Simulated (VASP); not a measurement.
Here is a VASP 6.6.1 calculation.

The input INCAR:

```
PREC = Accurate
ENCUT = 690
EDIFF = 1E-6
ISMEAR = 0
SIGMA = 0.1
LREAL = F
LASPH = T
NELM = 120
ALGO = Normal
ISIF = 2
LWAVE = F
LCHARG = F
GGA = PE
NBANDS = 24
GGA_COMPAT = F
```

The input KPOINTS:

```
regular mesh
0
Gamma
  20 20 20
```

POSCAR

```
Co
1.0
    0.0000000000      2.4591855700      2.4591855700
    2.4591855700      0.0000000000      2.4591855700
    2.4591855700      2.4591855700      0.0000000000
Co
2
Direct
    0.0000000000      0.0000000000      0.0000000000
    0.2500000000      0.2500000000      0.2500000000
```

Potentials or basis: VASP PAW PBE potentials, release 64 (Co_sv).

The run is started by

```bash
$ cat potpaw_PBE.64/Co_sv/POTCAR > POTCAR
$ mpirun -np 1 vasp_std > vasp.out
```

(1) Estimate the band gap on the k mesh.

(2) Predict the pressure.

## Answers

(1) zero (bands 17 and 18 overlap by 0.84 eV).

(2) -0.8 GPa.

Caveat: the run has no spin polarisation.

The PBE single point behind this (2 atoms in its input) took 3.4 min on one MPI rank of Intel Xeon Platinum 8375C (Ice Lake). The host was shared with other jobs, which can slow a run.
